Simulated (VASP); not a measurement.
# GaW (Fm-3m) in VASP: single point with PBE

Aim: the single point of GaW with PBE.

All numbers are computed with VASP 6.6.1; they aren't measurements. Logs are shortened: lines on timing, memory, paths and dates and some standing lists are left out, and cuts for length are marked.

## (1) The cell of the first run

It takes space group Fm-3m (No. 225, cubic). Conventional cell: a = 5.131 Å, b = 5.131 Å, c = 5.131 Å, α = 90.00°, β = 90.00°, γ = 90.00°. Ga (site symmetry m-3m) has 6 W at 2.57 Å within 3.4 Å. W (site symmetry m-3m) has 6 Ga at 2.57 Å within 3.4 Å.

## (2) Single point, PBE

INCAR reads:

```
SYSTEM = GaW
PREC     = Accurate       ! precision mode
ENCUT    = 500            ! plane-wave cutoff, eV
EDIFF    = 1E-6           ! SCF threshold, eV
ISMEAR   = -1             ! smearing method
SIGMA    = 0.1            ! smearing width, eV
LREAL    = .FALSE.        ! projectors in reciprocal space
LASPH    = .TRUE.         ! aspherical terms in the spheres
NELM     = 120            ! most SCF steps
ALGO     = Normal         ! electronic algorithm
ISIF     = 2              ! what is computed and relaxed
LWAVE    = .FALSE.        ! write WAVECAR
LCHARG   = .FALSE.        ! write CHGCAR
GGA      = PE             ! functional
NBANDS   = 20             ! bands
GGA_COMPAT= .FALSE.
```

KPOINTS reads:

```
regular mesh
0
G
  22 22 22
  0 0 0
```

POSCAR reads:

```
GaW
1.0
    0.0000000000      2.5656919206      2.5656919206
    2.5656919206      0.0000000000      2.5656919206
    2.5656919206      2.5656919206      0.0000000000
Ga W
1 1
Direct
    0.5000000000      0.5000000000      0.5000000000
    0.0000000000      0.0000000000      0.0000000000
```

Potentials or basis: VASP PAW PBE potentials, release 64 (Ga_d, W_sv).

Launch:

```bash
$ cat potpaw_PBE.64/Ga_d/POTCAR potpaw_PBE.64/W_sv/POTCAR > POTCAR
$ mpirun -np 1 vasp_std > vasp.out
```

OUTCAR:

```text
SYSTEM = GaW
   PREC = Accurate
   ENCUT = 500
   EDIFF = 1E-6
   ISMEAR = -1
   LREAL = .FALSE.
   LASPH = .TRUE.
   NELM = 120
   ISIF = 2
   GGA = PE

 ion  position               nearest neighbor table
   1  0.500  0.500  0.500-   2 2.57   2 2.57   2 2.57   2 2.57   2 2.57   2 2.57
   2  0.000  0.000  0.000-   1 2.57   1 2.57   1 2.57   1 2.57   1 2.57   1 2.57

  LATTYP: Found a face centered cubic cell.
 ALAT       =     5.1313838412

  Lattice vectors:

 A1 = (   0.0000000000,   2.5656919206,   2.5656919206)
 A2 = (   2.5656919206,   0.0000000000,   2.5656919206)
 A3 = (   2.5656919206,   2.5656919206,   0.0000000000)

Analysis of symmetry for initial positions (statically):
=====================================================================
 Subroutine PRICEL returns:
 Original cell was already a primitive cell.

 Routine SETGRP: Setting up the symmetry group for a
 face centered cubic supercell.

 Subroutine GETGRP returns: Found 48 space group operations
 (whereof 48 operations were pure point group operations)
 out of a pool of 48 trial point group operations.

The static configuration has the point symmetry O_h .

Analysis of symmetry for dynamics (positions and initial velocities):
=====================================================================
 Subroutine PRICEL returns:
 Original cell was already a primitive cell.

 Routine SETGRP: Setting up the symmetry group for a
 face centered cubic supercell.

 Subroutine GETGRP returns: Found 48 space group operations
 (whereof 48 operations were pure point group operations)
 out of a pool of 48 trial point group operations.

The dynamic configuration has the point symmetry O_h .

 Subroutine INISYM returns: Found 48 space group operations
 (whereof 48 operations are pure point group operations),
 and found     1 'primitive' translations

----------------------------------------------------------------------------------------

                                     Primitive cell

  volume of cell :      33.7787

  direct lattice vectors                    reciprocal lattice vectors
     0.000000000  2.565691921  2.565691921    -0.194879204  0.194879204  0.194879204
     2.565691921  0.000000000  2.565691921     0.194879204 -0.194879204  0.194879204
     2.565691921  2.565691921  0.000000000     0.194879204  0.194879204 -0.194879204

  length of vectors
     3.628436311  3.628436311  3.628436311     0.337540683  0.337540683  0.337540683

  position of ions in fractional coordinates (direct lattice)
     0.500000000  0.500000000  0.500000000
     0.000000000  0.000000000  0.000000000

  ion indices of the primitive-cell ions
   primitive index   ion index
                 1           1
                 2           2

----------------------------------------------------------------------------------------

 KPOINTS: regular mesh

Automatic generation of k-mesh.
 Grid dimensions read from file:
 generate k-points for:   22   22   22

 Generating k-lattice:

  Cartesian coordinates                     Fractional coordinates (reciprocal lattice)
    -0.008858146  0.008858146  0.008858146     0.045454545  0.000000000  0.000000000
     0.008858146 -0.008858146  0.008858146     0.000000000  0.045454545  0.000000000
     0.008858146  0.008858146 -0.008858146     0.000000000  0.000000000  0.045454545

  Length of vectors
     0.015342758  0.015342758  0.015342758

  Shift w.r.t. Gamma in fractional coordinates (k-lattice)
     0.000000000  0.000000000  0.000000000

 Subroutine IBZKPT returns following result:
 ===========================================

 Found    328 irreducible k-points:

 Following reciprocal coordinates:
            Coordinates               Weight
  0.000000  0.000000  0.000000      1.000000
  0.045455  0.000000  0.000000      8.000000
  0.090909  0.000000  0.000000      8.000000
  0.136364  0.000000  0.000000      8.000000
  0.181818  0.000000  0.000000      8.000000
  0.227273  0.000000  0.000000      8.000000
[... 16 lines left out ...]
  0.500000  0.045455  0.000000     24.000000
 -0.454545  0.045455  0.000000     24.000000
 [... further k-points ...]
   k-points           NKPTS =    328   k-points in BZ     NKDIM =    328   number of bands    NBANDS=     20
   number of dos      NEDOS =    301   number of ions     NIONS =      2
   total plane-waves  NPLWV =  21952
   dimension x,y,z NGX =    28 NGY =   28 NGZ =   28
   dimension x,y,z NGXF=    56 NGYF=   56 NGZF=   56
   ions per type =               1   1
   NGX,Y,Z   is equivalent  to a cutoff of  12.83, 12.83, 12.83 a.u.
   NGXF,Y,Z  is equivalent  to a cutoff of  25.66, 25.66, 25.66 a.u.
 SYSTEM =  GaW
   PREC   = accura    normal or accurate (medium, high low for compatibility)
   ISTART =      0    job   : 0-new  1-cont  2-samecut
   ICHARG =      2    charge: 1-file 2-atom 10-const
   ISPIN  =      1    spin polarized calculation?
   LNONCOLLINEAR =      F non collinear calculations
   LSORBIT =      F    spin-orbit coupling
   LASPH  =      T    aspherical Exc in radial PAW
   ENCUT  =  500.0 eV  36.75 Ry    6.06 a.u.   6.62  6.62  6.62*2*pi/ulx,y,z
   NELM   =    120;   NELMIN=  2; NELMDL= -5     # of ELM steps
   EDIFF  = 0.1E-05   stopping-criterion for ELM
   LREAL  =      F    real-space projection
   EDIFFG = 0.1E-04   stopping-criterion for IOM
   NSW    =      0    number of steps for IOM
   IBRION =     -1    ionic relax: 0-MD 1-quasi-New 2-CG
   NFREE  =      0    steps in history (QN), initial steepest desc. (CG)
   ISIF   =      2    stress and relaxation
   ISYM   =      2    0-nonsym 1-usesym 2-fastsym
   POTIM  = 0.5000    time-step for ionic-motion
   TEBEG  =    0.0;   TEEND  =   0.0 temperature during run
   PSTRESS=    0.0 pullay stress
   NELECT =      27.0000    total number of electrons
   NUPDOWN=      -1.0000    fix difference up-down
   EMIN   =  10.00;   EMAX   =-10.00  energy-range for DOS
   EFERMI =   0.00;   METHOD = LEGACY
   ISMEAR =    -1;   SIGMA  =   0.10  broadening in eV -4-tet -1-fermi 0-gaus
   EFERMI_NEDOS =   21; number of points for ismear=-14 and -15
   IALGO  =     38    algorithm
   IMIX   =      4    mixing-type and parameters
     AMIX     =   0.40;   BMIX     =  1.00
     AMIX_MAG =   1.60;   BMIX_MAG =  1.00
  volume/ion in A,a.u.               =      16.89       113.98
  Fermi-wavevector in a.u.,A,eV,Ry     =   1.519316  2.871092 31.406635  2.308323
  Thomas-Fermi vector in A             =   2.628319
   LORBIT       =      0    0 simple, 1 ext, 2 COOP (PROOUT), +10 PAW based schemes
   GGA     = PE    functional components
   LHFCALC =     F    Hartree Fock is set to
   AEXX    =    0.0000 exact exchange contribution
   IVDW    =     0    specifies the selected vdW correction
   LEPSILON=     F    determine dielectric tensor
   LRPA    =     F    only Hartree local field effects (RPA)
 non-spin polarized calculation
  energy-cutoff  :      500.00
  volume of cell :       33.78
 maximum number of plane-waves:       885
   NGX = 13   NGY = 13   NGZ = 13

 number of electron      27.0000002 magnetization

 Free energy of the ion-electron system (eV)
  ---------------------------------------------------
  ext. energy  EPLUGINS =         0.00000000
  ---------------------------------------------------
  free energy    TOTEN  =       -14.03240278 eV

  energy without entropy =      -13.97438652  energy(sigma->0) =      -14.00339465

 E-fermi :   8.4851     XC(G=0): -12.3840

 val. band max:        8.4834500574   @ k =   0.2727   0.1818   0.0909
 cond. band min:       8.4919711292   @ k =   0.4545   0.2727   0.0000
 fundamental gap:      0.0085210718
 Fermi energy:         8.4850851369

 k-point     1 :       0.0000    0.0000    0.0000
  band No.  band energies     occupation
      1     -66.0089      2.00000
      2     -30.1832      2.00000
      3     -30.1832      2.00000
      4     -30.1832      2.00000
      5      -6.3830      2.00000
      6      -6.3830      2.00000
[... 12 lines left out ...]
     19      16.9429      0.00000
     20      19.3293      0.00000

 k-point     2 :       0.0455    0.0000    0.0000
  band No.  band energies     occupation
      1     -66.0088      2.00000
      2     -30.1853      2.00000
      3     -30.1835      2.00000
      4     -30.1835      2.00000
      5      -6.3806      2.00000
      6      -6.3806      2.00000
[... 12 lines left out ...]
     19      17.0173      0.00000
     20      19.5151      0.00000

 k-point     3 :       0.0909    0.0000    0.0000
  band No.  band energies     occupation
      1     -66.0086      2.00000
      2     -30.1914      2.00000
      3     -30.1845      2.00000
      4     -30.1845      2.00000
      5      -6.3735      2.00000
      6      -6.3735      2.00000
[... 12 lines left out ...]
     19      17.2208      0.00000
     20      19.9740      0.00000

 k-point     4 :       0.1364    0.0000    0.0000
  band No.  band energies     occupation
      1     -66.0083      2.00000
      2     -30.2010      2.00000
      3     -30.1861      2.00000
      4     -30.1861      2.00000
      5      -6.3623      2.00000
      6      -6.3623      2.00000
[... 12 lines left out ...]
     19      17.4774      0.00000
     20      20.3340      0.00000

 k-point     5 :       0.1818    0.0000    0.0000
  band No.  band energies     occupation
      1     -66.0079      2.00000
      2     -30.2133      2.00000
      3     -30.1881      2.00000
      4     -30.1881      2.00000
      5      -6.3480      2.00000
      6      -6.3480      2.00000
[... 12 lines left out ...]
     19      17.5872      0.00000
     20      20.2093      0.00000

 k-point     6 :       0.2273    0.0000    0.0000
  band No.  band energies     occupation
      1     -66.0074      2.00000
      2     -30.2273      2.00000
      3     -30.1903      2.00000
      4     -30.1903      2.00000
      5      -6.3317      2.00000
      6      -6.3317      2.00000
[... 12 lines left out ...]
     19      17.2825      0.00000
     20      20.3101      0.00000

 k-point     7 :       0.2727    0.0000    0.0000
  band No.  band energies     occupation
      1     -66.0069      2.00000
      2     -30.2419      2.00000
      3     -30.1927      2.00000
      4     -30.1927      2.00000
      5      -6.3148      2.00000
      6      -6.3148      2.00000
[... 12 lines left out ...]
     19      16.6628      0.00000
     20      20.1716      0.00000
[... 277 lines left out ...]
 k-point    20 :       0.3636    0.0455    0.0000
  band No.  band energies     occupation
      1     -66.0061      2.00000
      2     -30.2639      2.00000
      3     -30.1976      2.00000
      4     -30.1966      2.00000
      5      -6.2960      2.00000
      6      -6.2843      2.00000
[... 12 lines left out ...]
     19      17.7989      0.00000
     20      18.8746      0.00000

 k-point    21 :       0.4091    0.0455    0.0000
  band No.  band energies     occupation
      1     -66.0058      2.00000
      2     -30.2741      2.00000
      3     -30.1991      2.00000
      4     -30.1986      2.00000
      5      -6.2828      2.00000
      6      -6.2747      2.00000
[... 12 lines left out ...]
     19      17.6457      0.00000
     20      19.0501      0.00000

 k-point    22 :       0.4545    0.0455    0.0000
  band No.  band energies     occupation
      1     -66.0055      2.00000
      2     -30.2812      2.00000
      3     -30.2001      2.00000
      4     -30.2000      2.00000
      5      -6.2729      2.00000
      6      -6.2691      2.00000
[... 12 lines left out ...]
     19      17.2353      0.00000
     20      19.4312      0.00000

 k-point    23 :       0.5000    0.0455    0.0000
  band No.  band energies     occupation
      1     -66.0054      2.00000
      2     -30.2845      2.00000
      3     -30.2010      2.00000
      4     -30.2002      2.00000
      5      -6.2677      2.00000
      6      -6.2670      2.00000
[... 12 lines left out ...]
     19      16.8985      0.00000
     20      19.6640      0.00000

 k-point    24 :      -0.4545    0.0455    0.0000
  band No.  band energies     occupation
      1     -66.0054      2.00000
      2     -30.2839      2.00000
      3     -30.2012      2.00000
      4     -30.1998      2.00000
      5      -6.2707      2.00000
      6      -6.2654      2.00000
[... 12 lines left out ...]
     19      17.0938      0.00000
     20      19.5982      0.00000

 [... further k-points ...]

------------------------ aborting loop because EDIFF is reached ----------------------------------------

  FORCE on cell =-STRESS in cart. coord.  units (eV):
  Direction    XX          YY          ZZ          XY          YZ          ZX
  --------------------------------------------------------------------------------------
  -------------------------------------------------------------------------------------
  Total        0.1280214      0.1280214      0.1280214      0.0000000      0.0000000      0.0000000
  in kB        6.0722488      6.0722488      6.0722488      0.0000000      0.0000000      0.0000000
  external PRESSURE =       6.0722488 kB  Pullay stress =       0.0000000 kB

 VOLUME and BASIS-vectors are now :
 -----------------------------------------------------------------------------
  energy-cutoff  :      500.00
  volume of cell :       33.78
      direct lattice vectors                 reciprocal lattice vectors
     0.000000000  2.565691921  2.565691921    -0.194879204  0.194879204  0.194879204
     2.565691921  0.000000000  2.565691921     0.194879204 -0.194879204  0.194879204
     2.565691921  2.565691921  0.000000000     0.194879204  0.194879204 -0.194879204

 POSITION                                       TOTAL-FORCE (eV/Angst)
 -----------------------------------------------------------------------------------
      2.56569      2.56569      2.56569        -0.000000      0.000000      0.000000
      0.00000      0.00000      0.00000         0.000000      0.000000      0.000000
 -----------------------------------------------------------------------------------
    total drift:                                0.000000      0.000000      0.000000

  FREE ENERGIE OF THE ION-ELECTRON SYSTEM (eV)
  ---------------------------------------------------
  free  energy   TOTEN  =       -14.0324027800 eV

  energy  without entropy=      -13.9743865177  energy(sigma->0) =      -14.00339465
```

Wall time 2.3 min (1 thread of Intel Xeon Platinum 8375C at 2.90GHz (Ice Lake), shared host); peak memory 0.33 GiB.

Results:

```
Free energy            : -14.0324 eV
Pressure               : 0.6 GPa
Band gap on the k mesh : zero (an odd number of electrons rules out a gap without spin polarisation)
```

Caveat: spin-orbit coupling is left out, which moves the levels of the heavy elements.
